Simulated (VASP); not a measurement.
# Ga8As7 (a cell with a defect) in VASP: single point with PBEsol

Aim: the single point of Ga8As7 (a cell with a defect) with PBEsol.

Program: VASP 6.6.1. These are calculated values, not measurements. Logs are shortened: lines on timing, memory, paths and dates and some standing lists are left out, and cuts for length are marked.

## 1. The cell of the first run

The cell holds a defect, 15 atoms: a = 11.320 Å, b = 5.660 Å, c = 5.660 Å, α = 90.00°, β = 90.00°, γ = 90.00°.

## 2. Single point, PBEsol

Contents of INCAR:

```
SYSTEM = Ga8As7
PREC = Accurate ; ENCUT = 400
EDIFF = 1E-6 ; ISMEAR = -1
SIGMA = 0.05 ; LREAL = .FALSE.
LASPH = .TRUE. ; NELM = 120
ALGO = Normal ; ISIF = 2
LWAVE = .FALSE. ; LCHARG = .FALSE.
GGA = PS ; NBANDS = 82
NELECT = 140.0 ; GGA_COMPAT = .FALSE.
```

Contents of KPOINTS:

```
Automatic mesh
0
G
  3 3 3
  0 0 0
```

Contents of POSCAR:

```
Ga8As7
1.0
   11.3200000000      0.0000000000      0.0000000000
    0.0000000000      5.6600000000      0.0000000000
    0.0000000000      0.0000000000      5.6600000000
Ga As
8 7
Direct
    0.9952400000      0.0062530000      0.9913740000
    0.4952510000      0.0104440000      0.9992120000
    0.2515670000      0.4881830000      0.9996870000
    0.7587870000      0.5190000000      0.9836550000
    0.2379630000      0.0083530000      0.5128910000
    0.7502890000      0.9991220000      0.4849900000
    0.0032350000      0.5085120000      0.5147400000
    0.5195770000      0.4845530000      0.5042200000
    0.1272140000      0.2369720000      0.2424670000
    0.3718610000      0.7440650000      0.2493420000
    0.8663630000      0.7402030000      0.2218450000
    0.3739420000      0.2649560000      0.7460700000
    0.8778890000      0.2536370000      0.7615110000
    0.1111320000      0.7664600000      0.7612790000
    0.6323610000      0.7581170000      0.7135580000
```

Potentials or basis: VASP PAW PBE potentials, release 64 (Ga_d, As).

The run is started by

```console
> cat potpaw_PBE.64/Ga_d/POTCAR potpaw_PBE.64/As/POTCAR > POTCAR
> mpirun -np 1 vasp_std > vasp.out
```

OUTCAR:

```text
SYSTEM = Ga8As7
   PREC = Accurate
   ENCUT = 400
   EDIFF = 1E-6
   ISMEAR = -1
   LREAL = .FALSE.
   LASPH = .TRUE.
   NELM = 120
   ISIF = 2
   GGA = PS
   NELECT = 140.0

 ion  position               nearest neighbor table
   1  0.995  0.006  0.991-  14 2.29  13 2.33   9 2.44  11 2.47
   2  0.495  0.010  0.999-  12 2.45  10 2.50  15 2.66
   3  0.252  0.488  1.000-  12 2.36   9 2.43  10 2.44  14 2.61
   4  0.759  0.519  0.984-  11 2.21  13 2.38  15 2.49
   5  0.238  0.008  0.513-   9 2.36  14 2.43  12 2.49  10 2.60
   6  0.750  0.999  0.485-  15 2.31  11 2.47  13 2.57
   7  0.003  0.509  0.515-  14 2.36  13 2.46   9 2.59  11 2.62
   8  0.520  0.485  0.504-  15 2.33  12 2.48  10 2.65
   9  0.127  0.237  0.242-   5 2.36   3 2.43   1 2.44   7 2.59
  10  0.372  0.744  0.249-   3 2.44   2 2.50   5 2.60   8 2.65
  11  0.866  0.740  0.222-   4 2.21   6 2.47   1 2.47   7 2.62
  12  0.374  0.265  0.746-   3 2.36   2 2.45   8 2.48   5 2.49
  13  0.878  0.254  0.762-   1 2.33   4 2.38   7 2.46   6 2.57
  14  0.111  0.766  0.761-   1 2.29   7 2.36   5 2.43   3 2.61
  15  0.632  0.758  0.714-   6 2.31   8 2.33   4 2.49   2 2.66

  LATTYP: Found a simple tetragonal cell.
 ALAT       =     5.6600000000
 C/A-ratio  =     2.0000000000

  Lattice vectors:

 A1 = (   0.0000000000,   5.6600000000,   0.0000000000)
 A2 = (   0.0000000000,   0.0000000000,   5.6600000000)
 A3 = (  11.3200000000,   0.0000000000,   0.0000000000)

Analysis of symmetry for initial positions (statically):
=====================================================================
 Subroutine PRICEL returns:
 Original cell was already a primitive cell.

 Routine SETGRP: Setting up the symmetry group for a
 simple tetragonal supercell.

 Subroutine GETGRP returns: Found  1 space group operations
 (whereof  1 operations were pure point group operations)
 out of a pool of 16 trial point group operations.

The static configuration has the point symmetry C_1 .

Analysis of symmetry for dynamics (positions and initial velocities):
=====================================================================
 Subroutine PRICEL returns:
 Original cell was already a primitive cell.

 Routine SETGRP: Setting up the symmetry group for a
 simple tetragonal supercell.

 Subroutine GETGRP returns: Found  1 space group operations
 (whereof  1 operations were pure point group operations)
 out of a pool of 16 trial point group operations.

The dynamic configuration has the point symmetry C_1 .

 Subroutine INISYM returns: Found  1 space group operations
 (whereof  1 operations are pure point group operations),
 and found     1 'primitive' translations

----------------------------------------------------------------------------------------

                                     Primitive cell

  volume of cell :     362.6430

  direct lattice vectors                    reciprocal lattice vectors
    11.320000000  0.000000000  0.000000000     0.088339223  0.000000000  0.000000000
     0.000000000  5.660000000  0.000000000     0.000000000  0.176678445  0.000000000
     0.000000000  0.000000000  5.660000000     0.000000000  0.000000000  0.176678445

  length of vectors
    11.320000000  5.660000000  5.660000000     0.088339223  0.176678445  0.176678445

  position of ions in fractional coordinates (direct lattice)
     0.995240000  0.006253000  0.991374000
     0.495251000  0.010444000  0.999212000
     0.251567000  0.488183000  0.999687000
     0.758787000  0.519000000  0.983655000
     0.237963000  0.008353000  0.512891000
     0.750289000  0.999122000  0.484990000
     0.003235000  0.508512000  0.514740000
     0.519577000  0.484553000  0.504220000
     0.127214000  0.236972000  0.242467000
     0.371861000  0.744065000  0.249342000
     0.866363000  0.740203000  0.221845000
     0.373942000  0.264956000  0.746070000
     0.877889000  0.253637000  0.761511000
     0.111132000  0.766460000  0.761279000
     0.632361000  0.758117000  0.713558000

  ion indices of the primitive-cell ions
   primitive index   ion index
                 1           1
                 2           2
[... 27 lines left out ...]
     0.000000000  0.000000000  0.058892815     0.000000000  0.000000000  0.333333333

  Length of vectors
     0.029446408  0.058892815  0.058892815

  Shift w.r.t. Gamma in fractional coordinates (k-lattice)
     0.000000000  0.000000000  0.000000000

 Subroutine IBZKPT returns following result:
 ===========================================

 Found     14 irreducible k-points:

 Following reciprocal coordinates:
            Coordinates               Weight
  0.000000  0.000000  0.000000      1.000000
  0.333333  0.000000  0.000000      2.000000
  0.000000  0.333333  0.000000      2.000000
  0.000000  0.000000  0.333333      2.000000
  0.333333  0.333333  0.000000      2.000000
  0.333333  0.000000  0.333333      2.000000
  0.333333 -0.333333  0.000000      2.000000
  0.333333  0.000000 -0.333333      2.000000
  0.000000  0.333333  0.333333      2.000000
  0.000000 -0.333333  0.333333      2.000000
  0.333333  0.333333  0.333333      2.000000
  0.333333 -0.333333  0.333333      2.000000
  0.333333 -0.333333 -0.333333      2.000000
  0.333333  0.333333 -0.333333      2.000000
   k-points           NKPTS =     14   k-points in BZ     NKDIM =     14   number of bands    NBANDS=     82
   number of dos      NEDOS =    301   number of ions     NIONS =     15
   total plane-waves  NPLWV = 128000
   dimension x,y,z NGX =    80 NGY =   40 NGZ =   40
   dimension x,y,z NGXF=   160 NGYF=   80 NGZF=   80
   ions per type =               8   7
   NGX,Y,Z   is equivalent  to a cutoff of  11.75, 11.75, 11.75 a.u.
   NGXF,Y,Z  is equivalent  to a cutoff of  23.50, 23.50, 23.50 a.u.
 SYSTEM =  Ga8As7
   PREC   = accura    normal or accurate (medium, high low for compatibility)
   ISTART =      0    job   : 0-new  1-cont  2-samecut
   ICHARG =      2    charge: 1-file 2-atom 10-const
   ISPIN  =      1    spin polarized calculation?
   LNONCOLLINEAR =      F non collinear calculations
   LSORBIT =      F    spin-orbit coupling
   LASPH  =      T    aspherical Exc in radial PAW
   ENCUT  =  400.0 eV  29.40 Ry    5.42 a.u.  18.46  9.23  9.23*2*pi/ulx,y,z
   NELM   =    120;   NELMIN=  2; NELMDL= -5     # of ELM steps
   EDIFF  = 0.1E-05   stopping-criterion for ELM
   LREAL  =      F    real-space projection
   EDIFFG = 0.1E-04   stopping-criterion for IOM
   NSW    =      0    number of steps for IOM
   IBRION =     -1    ionic relax: 0-MD 1-quasi-New 2-CG
   NFREE  =      0    steps in history (QN), initial steepest desc. (CG)
   ISIF   =      2    stress and relaxation
   ISYM   =      2    0-nonsym 1-usesym 2-fastsym
   POTIM  = 0.5000    time-step for ionic-motion
   TEBEG  =    0.0;   TEEND  =   0.0 temperature during run
   PSTRESS=    0.0 pullay stress
   NELECT =     140.0000    total number of electrons
   NUPDOWN=      -1.0000    fix difference up-down
   EMIN   =  10.00;   EMAX   =-10.00  energy-range for DOS
   EFERMI =   0.00;   METHOD = LEGACY
   ISMEAR =    -1;   SIGMA  =   0.05  broadening in eV -4-tet -1-fermi 0-gaus
   EFERMI_NEDOS =   21; number of points for ismear=-14 and -15
   IALGO  =     38    algorithm
   IMIX   =      4    mixing-type and parameters
     AMIX     =   0.40;   BMIX     =  1.00
     AMIX_MAG =   1.60;   BMIX_MAG =  1.00
  volume/ion in A,a.u.               =      24.18       163.15
  Fermi-wavevector in a.u.,A,eV,Ry     =   1.192041  2.252630 19.333348  1.420961
  Thomas-Fermi vector in A             =   2.328088
   LORBIT       =      0    0 simple, 1 ext, 2 COOP (PROOUT), +10 PAW based schemes
   GGA     = PS    functional components
   LHFCALC =     F    Hartree Fock is set to
   AEXX    =    0.0000 exact exchange contribution
   IVDW    =     0    specifies the selected vdW correction
   LEPSILON=     F    determine dielectric tensor
   LRPA    =     F    only Hartree local field effects (RPA)
 non-spin polarized calculation
  energy-cutoff  :      400.00
  volume of cell :      362.64
 maximum number of plane-waves:      6608
 NGX is ok and might be reduce to    80
   NGX = 37   NGY = 19   NGZ = 19

 number of electron     139.9999982 magnetization

 Free energy of the ion-electron system (eV)
  ---------------------------------------------------
  ext. energy  EPLUGINS =         0.00000000
  ---------------------------------------------------
  free energy    TOTEN  =       -59.20743319 eV

  energy without entropy =      -59.18347439  energy(sigma->0) =      -59.19545379

 E-fermi :   4.0130     XC(G=0):  -9.5460

 val. band max:        3.9218495886   @ k =   0.0000   0.3333   0.0000
 cond. band min:       4.0177153514   @ k =   0.0000   0.0000   0.3333
 fundamental gap:      0.0958657628
 Fermi energy:         4.0130167932

 k-point     1 :       0.0000    0.0000    0.0000
  band No.  band energies     occupation
      1     -11.8935      2.00000
      2     -11.8492      2.00000
      3     -11.8062      2.00000
      4     -11.7241      2.00000
      5     -11.7140      2.00000
      6     -11.7054      2.00000
[... 1179 lines left out ...]
     81       7.4910      0.00000
     82       7.6046      0.00000

------------------------ aborting loop because EDIFF is reached ----------------------------------------

  FORCE on cell =-STRESS in cart. coord.  units (eV):
  Direction    XX          YY          ZZ          XY          YZ          ZX
  --------------------------------------------------------------------------------------
  -------------------------------------------------------------------------------------
  Total       10.3114840     10.4780477     11.0666365      3.2740218      2.0249385      0.6252769
  in kB       45.5567219     46.2926097     48.8930284     14.4648141      8.9462934      2.7625090
  external PRESSURE =      46.9141200 kB  Pullay stress =       0.0000000 kB

 VOLUME and BASIS-vectors are now :
 -----------------------------------------------------------------------------
  energy-cutoff  :      400.00
  volume of cell :      362.64
      direct lattice vectors                 reciprocal lattice vectors
    11.320000000  0.000000000  0.000000000     0.088339223  0.000000000  0.000000000
     0.000000000  5.660000000  0.000000000     0.000000000  0.176678445  0.000000000
     0.000000000  0.000000000  5.660000000     0.000000000  0.000000000  0.176678445

 POSITION                                       TOTAL-FORCE (eV/Angst)
 -----------------------------------------------------------------------------------
     11.26612      0.03539      5.61118        -0.355317      0.105783      1.374853
      5.60624      0.05911      5.65554         0.783057     -0.142217      0.259901
      2.84774      2.76312      5.65823        -0.410262      0.790021      0.209699
      8.58947      2.93754      5.56749        -2.138532     -1.196512     -1.103167
      2.69374      0.04728      2.90296         1.081681     -0.471653     -0.233994
      8.49327      5.65503      2.74504         0.321925      1.328034     -0.775782
      0.03662      2.87818      2.91343        -0.523564     -0.525295     -1.265626
      5.88161      2.74257      2.85389        -0.604645     -0.676655     -1.443220
      1.44006      1.34126      1.37236        -0.760081      0.779584      0.245763
      4.20947      4.21141      1.41128         0.244570      0.100781      0.612152
      9.80723      4.18955      1.25564         1.864976      1.277940      2.112776
      4.23302      1.49965      4.22276         0.119606     -0.486405     -0.531137
      9.93770      1.43559      4.31015        -0.586180     -0.016852     -1.264636
      1.25801      4.33816      4.30884         1.605237     -0.925361     -0.234649
      7.15833      4.29094      4.03874        -0.642470      0.058807      2.037067
 -----------------------------------------------------------------------------------
    total drift:                                0.000487     -0.001128     -0.000537

  FREE ENERGIE OF THE ION-ELECTRON SYSTEM (eV)
  ---------------------------------------------------
  free  energy   TOTEN  =       -59.2074331889 eV

  energy  without entropy=      -59.1834743891  energy(sigma->0) =      -59.19545379
```

Run time: 11 min. Hardware: 1 thread of Oxide Virtual Turin-like, shared host; peak memory 0.43 GiB.

Results:

```
Free energy   : -59.2074 eV
Largest force : 3.094 eV/Å
```

Forces on the atoms (eV/Å):
```
Ga  -0.355  0.106  1.375
Ga   0.783 -0.142  0.260
Ga  -0.410  0.790  0.210
Ga  -2.139 -1.197 -1.103
Ga   1.082 -0.472 -0.234
Ga   0.322  1.328 -0.776
Ga  -0.524 -0.525 -1.266
Ga  -0.605 -0.677 -1.443
As  -0.760  0.780  0.246
As   0.245  0.101  0.612
As   1.865  1.278  2.113
As   0.120 -0.486 -0.531
As  -0.586 -0.017 -1.265
As   1.605 -0.925 -0.235
As  -0.642  0.059  2.037
```

Caveat: the k points lie up to 0.37 Å⁻¹ apart; the cell carries a net charge on a neutralising background, which shifts energy and pressure; the cell is charged against a uniform background, so pressure and absolute levels hang on convention; the PAW data sets were made with another functional, which shifts forces and pressure a little.
